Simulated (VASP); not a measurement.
# NaF (Fm-3m) in VASP: electric field gradients with PBE

Aim: the electric field gradients of NaF with PBE.

Program: VASP 6.6.1. These are calculated values, not measurements. Logs are shortened: lines on timing, memory, paths and dates and some standing lists are left out, and cuts for length are marked.

### 1 The cell of the first run

The structure is cubic, space group Fm-3m (No. 225). Conventional cell: a = 3.369 Å, b = 3.369 Å, c = 3.369 Å, α = 90.00°, β = 90.00°, γ = 90.00°. Na (site symmetry m-3m) has 6 F at 1.68 Å within 2.2 Å. Within 2.2 Å of F (site symmetry m-3m) lie 6 Na at 1.68 Å.

### 2 Electric field gradients, PBE

Input file INCAR:

```
SYSTEM = NaF
  PREC = Accurate
  ENCUT = 520
  EDIFF = 1E-8
  ISMEAR = -1
  SIGMA = 0.03
  LREAL = .FALSE.
  LASPH = .TRUE.
  NELM = 120
  ALGO = Normal
  ISIF = 2
  LWAVE = .FALSE.
  LCHARG = .FALSE.
  GGA = PE
  LEFG = .TRUE.
  NBANDS = 14
  GGA_COMPAT = .FALSE.
```

Input file KPOINTS:

```
regular mesh
0
G
  11 11 11
  0 0 0
```

Input file POSCAR:

```
NaF
1.0
    0.0000000000      1.6842613441      1.6842613441
    1.6842613441      0.0000000000      1.6842613441
    1.6842613441      1.6842613441      0.0000000000
Na F
1 1
Direct
    0.0000000000      0.0000000000      0.0000000000
    0.5000000000      0.5000000000      0.5000000000
```

Potentials or basis: VASP PAW PBE potentials, release 64 (Na_pv, F).

Launch:

```
> cat potpaw_PBE.64/Na_pv/POTCAR potpaw_PBE.64/F/POTCAR > POTCAR
> mpirun -np 1 vasp_std > vasp.out
```

OUTCAR:

```text
SYSTEM = NaF
   PREC = Accurate
   ENCUT = 520
   EDIFF = 1E-8
   ISMEAR = -1
   LREAL = .FALSE.
   LASPH = .TRUE.
   NELM = 120
   ISIF = 2
   GGA = PE

 ion  position               nearest neighbor table
   1  0.000  0.000  0.000-   2 1.68   2 1.68   2 1.68   2 1.68   2 1.68   2 1.68
   2  0.500  0.500  0.500-   1 1.68   1 1.68   1 1.68   1 1.68   1 1.68   1 1.68

  LATTYP: Found a face centered cubic cell.
 ALAT       =     3.3685226882

  Lattice vectors:

 A1 = (   0.0000000000,   1.6842613441,   1.6842613441)
 A2 = (   1.6842613441,   0.0000000000,   1.6842613441)
 A3 = (   1.6842613441,   1.6842613441,   0.0000000000)

Analysis of symmetry for initial positions (statically):
=====================================================================
 Subroutine PRICEL returns:
 Original cell was already a primitive cell.

 Routine SETGRP: Setting up the symmetry group for a
 face centered cubic supercell.

 Subroutine GETGRP returns: Found 48 space group operations
 (whereof 48 operations were pure point group operations)
 out of a pool of 48 trial point group operations.

The static configuration has the point symmetry O_h .

Analysis of symmetry for dynamics (positions and initial velocities):
=====================================================================
 Subroutine PRICEL returns:
 Original cell was already a primitive cell.

 Routine SETGRP: Setting up the symmetry group for a
 face centered cubic supercell.

 Subroutine GETGRP returns: Found 48 space group operations
 (whereof 48 operations were pure point group operations)
 out of a pool of 48 trial point group operations.

The dynamic configuration has the point symmetry O_h .

 Subroutine INISYM returns: Found 48 space group operations
 (whereof 48 operations are pure point group operations),
 and found     1 'primitive' translations

----------------------------------------------------------------------------------------

                                     Primitive cell

  volume of cell :       9.5556

  direct lattice vectors                    reciprocal lattice vectors
     0.000000000  1.684261344  1.684261344    -0.296866043  0.296866043  0.296866043
     1.684261344  0.000000000  1.684261344     0.296866043 -0.296866043  0.296866043
     1.684261344  1.684261344  0.000000000     0.296866043  0.296866043 -0.296866043

  length of vectors
     2.381905235  2.381905235  2.381905235     0.514187069  0.514187069  0.514187069

  position of ions in fractional coordinates (direct lattice)
     0.000000000  0.000000000  0.000000000
     0.500000000  0.500000000  0.500000000

  ion indices of the primitive-cell ions
   primitive index   ion index
                 1           1
                 2           2

----------------------------------------------------------------------------------------

 KPOINTS: regular mesh

Automatic generation of k-mesh.
 Grid dimensions read from file:
 generate k-points for:   11   11   11

 Generating k-lattice:

  Cartesian coordinates                     Fractional coordinates (reciprocal lattice)
    -0.026987822  0.026987822  0.026987822     0.090909091  0.000000000  0.000000000
     0.026987822 -0.026987822  0.026987822     0.000000000  0.090909091  0.000000000
     0.026987822  0.026987822 -0.026987822     0.000000000  0.000000000  0.090909091

  Length of vectors
     0.046744279  0.046744279  0.046744279

  Shift w.r.t. Gamma in fractional coordinates (k-lattice)
     0.000000000  0.000000000  0.000000000

 Subroutine IBZKPT returns following result:
 ===========================================

 Found     56 irreducible k-points:

 Following reciprocal coordinates:
            Coordinates               Weight
  0.000000  0.000000  0.000000      1.000000
  0.090909  0.000000  0.000000      8.000000
  0.181818  0.000000  0.000000      8.000000
  0.272727  0.000000  0.000000      8.000000
  0.363636  0.000000  0.000000      8.000000
  0.454545  0.000000  0.000000      8.000000
[... 16 lines left out ...]
 -0.272727  0.181818  0.000000     24.000000
 -0.181818  0.181818  0.000000     12.000000
 [... further k-points ...]
   k-points           NKPTS =     56   k-points in BZ     NKDIM =     56   number of bands    NBANDS=     14
   number of dos      NEDOS =    301   number of ions     NIONS =      2
   total plane-waves  NPLWV =   5832
   dimension x,y,z NGX =    18 NGY =   18 NGZ =   18
   dimension x,y,z NGXF=    36 NGYF=   36 NGZF=   36
   ions per type =               1   1
   NGX,Y,Z   is equivalent  to a cutoff of  12.56, 12.56, 12.56 a.u.
   NGXF,Y,Z  is equivalent  to a cutoff of  25.13, 25.13, 25.13 a.u.
 SYSTEM =  NaF
   PREC   = accura    normal or accurate (medium, high low for compatibility)
   ISTART =      0    job   : 0-new  1-cont  2-samecut
   ICHARG =      2    charge: 1-file 2-atom 10-const
   ISPIN  =      1    spin polarized calculation?
   LNONCOLLINEAR =      F non collinear calculations
   LSORBIT =      F    spin-orbit coupling
   LASPH  =      T    aspherical Exc in radial PAW
   ENCUT  =  520.0 eV  38.22 Ry    6.18 a.u.   4.43  4.43  4.43*2*pi/ulx,y,z
   NELM   =    120;   NELMIN=  2; NELMDL= -5     # of ELM steps
   EDIFF  = 0.1E-07   stopping-criterion for ELM
   LREAL  =      F    real-space projection
   EDIFFG = 0.1E-06   stopping-criterion for IOM
   NSW    =      0    number of steps for IOM
   IBRION =     -1    ionic relax: 0-MD 1-quasi-New 2-CG
   NFREE  =      0    steps in history (QN), initial steepest desc. (CG)
   ISIF   =      2    stress and relaxation
   ISYM   =      2    0-nonsym 1-usesym 2-fastsym
   POTIM  = 0.5000    time-step for ionic-motion
   TEBEG  =    0.0;   TEEND  =   0.0 temperature during run
   PSTRESS=    0.0 pullay stress
   NELECT =      14.0000    total number of electrons
   NUPDOWN=      -1.0000    fix difference up-down
   EMIN   =  10.00;   EMAX   =-10.00  energy-range for DOS
   EFERMI =   0.00;   METHOD = LEGACY
   ISMEAR =    -1;   SIGMA  =   0.03  broadening in eV -4-tet -1-fermi 0-gaus
   EFERMI_NEDOS =   21; number of points for ismear=-14 and -15
   IALGO  =     38    algorithm
   IMIX   =      4    mixing-type and parameters
     AMIX     =   0.40;   BMIX     =  1.00
     AMIX_MAG =   1.60;   BMIX_MAG =  1.00
  volume/ion in A,a.u.               =       4.78        32.24
  Fermi-wavevector in a.u.,A,eV,Ry     =   1.859365  3.513691 47.038591  3.457239
  Thomas-Fermi vector in A             =   2.907611
   LORBIT       =      0    0 simple, 1 ext, 2 COOP (PROOUT), +10 PAW based schemes
   GGA     = PE    functional components
   LHFCALC =     F    Hartree Fock is set to
   AEXX    =    0.0000 exact exchange contribution
   IVDW    =     0    specifies the selected vdW correction
   LEPSILON=     F    determine dielectric tensor
   LRPA    =     F    only Hartree local field effects (RPA)
 non-spin polarized calculation
  energy-cutoff  :      520.00
  volume of cell :        9.56
 maximum number of plane-waves:       271
 NGX is ok and might be reduce to    18

 number of electron      14.0000018 magnetization

 Free energy of the ion-electron system (eV)
  ---------------------------------------------------
  ext. energy  EPLUGINS =         0.00000000
  ---------------------------------------------------
  free energy    TOTEN  =         0.89222719 eV

  energy without entropy =        0.89222719  energy(sigma->0) =        0.89222719

 E-fermi :   7.3161     XC(G=0): -14.7521

 val. band max:        6.6994628008   @ k =   0.0000   0.0000   0.0000
 cond. band min:      21.3873048449   @ k =   0.4545   0.4545   0.0000
 fundamental gap:     14.6878420441
 Fermi energy:         7.3160970399

 k-point     1 :       0.0000    0.0000    0.0000
  band No.  band energies     occupation
      1     -15.8465      2.00000
      2     -11.1721      2.00000
      3     -11.1721      2.00000
      4     -11.1721      2.00000
      5       6.6995      2.00000
      6       6.6995      2.00000
      7       6.6995      2.00000
      8      22.8572      0.00000
      9      31.9329      0.00000
     10      31.9329      0.00000
     11      31.9329      0.00000
     12      37.5609      0.00000
     13      41.3330      0.00000
     14      41.3330      0.00000

 k-point     2 :       0.0909    0.0000    0.0000
  band No.  band energies     occupation
      1     -16.1420      2.00000
      2     -11.1755      2.00000
      3     -11.1755      2.00000
      4     -10.8366      2.00000
      5       6.2490      2.00000
      6       6.5536      2.00000
      7       6.5536      2.00000
      8      23.3018      0.00000
      9      30.3825      0.00000
     10      32.3557      0.00000
     11      32.3557      0.00000
     12      40.1604      0.00000
     13      41.5304      0.00000
     14      41.5304      0.00000

 k-point     3 :       0.1818    0.0000    0.0000
  band No.  band energies     occupation
      1     -16.8014      2.00000
      2     -11.1839      2.00000
      3     -11.1839      2.00000
      4     -10.0551      2.00000
      5       5.1009      2.00000
      6       6.1719      2.00000
      7       6.1719      2.00000
      8      24.3272      0.00000
      9      28.5686      0.00000
     10      33.5673      0.00000
     11      33.5673      0.00000
     12      42.0483      0.00000
     13      42.0483      0.00000
     14      44.9705      0.00000
[... 324 lines left out ...]
 k-point    23 :      -0.2727    0.1818    0.0000
  band No.  band energies     occupation
      1     -17.6272      2.00000
      2     -12.0503      2.00000
      3     -11.1646      2.00000
      4      -8.6273      2.00000
      5       2.8224      2.00000
      6       5.1603      2.00000
      7       5.5181      2.00000
      8      26.1737      0.00000
      9      27.4770      0.00000
     10      37.4685      0.00000
     11      37.7696      0.00000
     12      42.6367      0.00000
     13      42.6905      0.00000
     14      46.6440      0.00000

 k-point    24 :      -0.1818    0.1818    0.0000
  band No.  band energies     occupation
      1     -17.3882      2.00000
      2     -11.8051      2.00000
      3     -11.0942      2.00000
      4      -9.0107      2.00000
      5       3.5111      2.00000
      6       5.4338      2.00000
      7       5.9147      2.00000
      8      26.0353      0.00000
      9      26.8538      0.00000
     10      35.4124      0.00000
     11      36.7783      0.00000
     12      42.3293      0.00000
     13      42.6633      0.00000
     14      46.6421      0.00000

 [... further k-points ...]

------------------------ aborting loop because EDIFF is reached ----------------------------------------

  FORCE on cell =-STRESS in cart. coord.  units (eV):
  Direction    XX          YY          ZZ          XY          YZ          ZX
  --------------------------------------------------------------------------------------
  -------------------------------------------------------------------------------------
  Total       28.1607232     28.1607232     28.1607232      0.0000000      0.0000000      0.0000000
  in kB     4721.6734444   4721.6734444   4721.6734444      0.0000000      0.0000000      0.0000000
  external PRESSURE =    4721.6734444 kB  Pullay stress =       0.0000000 kB

 VOLUME and BASIS-vectors are now :
 -----------------------------------------------------------------------------
  energy-cutoff  :      520.00
  volume of cell :        9.56
      direct lattice vectors                 reciprocal lattice vectors
     0.000000000  1.684261344  1.684261344    -0.296866043  0.296866043  0.296866043
     1.684261344  0.000000000  1.684261344     0.296866043 -0.296866043  0.296866043
     1.684261344  1.684261344  0.000000000     0.296866043  0.296866043 -0.296866043

 POSITION                                       TOTAL-FORCE (eV/Angst)
 -----------------------------------------------------------------------------------
      0.00000      0.00000      0.00000        -0.000000     -0.000000     -0.000000
      1.68426      1.68426      1.68426         0.000000      0.000000      0.000000
 -----------------------------------------------------------------------------------
    total drift:                               -0.000000      0.000000     -0.000000

  FREE ENERGIE OF THE ION-ELECTRON SYSTEM (eV)
  ---------------------------------------------------
  free  energy   TOTEN  =         0.8922271861 eV

  energy  without entropy=        0.8922271861  energy(sigma->0) =        0.89222719

 Electric field gradients (V/A^2)
---------------------------------------------------------------------
 ion       V_xx      V_yy      V_zz      V_xy      V_xz      V_yz
---------------------------------------------------------------------
   1      -0.000     0.000    -0.000    -0.001    -0.001    -0.001
   2      -0.000     0.000    -0.000     0.003     0.003     0.003
---------------------------------------------------------------------

 Electric field gradients after diagonalization (V/A^2)
 (convention: |V_zz| > |V_xx| > |V_yy|)
----------------------------------------------------------------------
 ion       V_xx      V_yy      V_zz     asymmetry (V_yy - V_xx)/ V_zz
----------------------------------------------------------------------
   1       0.001     0.001    -0.003       0.000
   2      -0.003    -0.003     0.006       0.000
----------------------------------------------------------------------

           NMR quadrupolar parameters

 Cq : quadrupolar parameter    Cq=e*Q*V_zz/h
 eta: asymmetry parameters     (V_yy - V_xx)/ V_zz
 Q  : nuclear electric quadrupole moment in mb (millibarn)
----------------------------------------------------------------------
 ion       Cq(MHz)       eta       Q (mb)
----------------------------------------------------------------------
   1      -0.000       0.000       1.000
   2       0.000       0.000       1.000
----------------------------------------------------------------------
```

It took 6.2 s on 1 thread of Intel Xeon Platinum 8375C at 2.90GHz (Ice Lake), shared host; peak memory 0.11 GiB.

Results:

```yaml
Free_energy: 0.8922 eV
Pressure: 472.2 GPa
Band_gap_on_the_k_mesh: 14.69 eV (least direct gap 15.35 eV)
Largest_electric_field_gradient_by_atom: under 0.05 V/Å² on every atom
```

Caveat: the cell stands under pressure; an odd mesh through Γ misses points on the zone boundary, where band edges can lie.
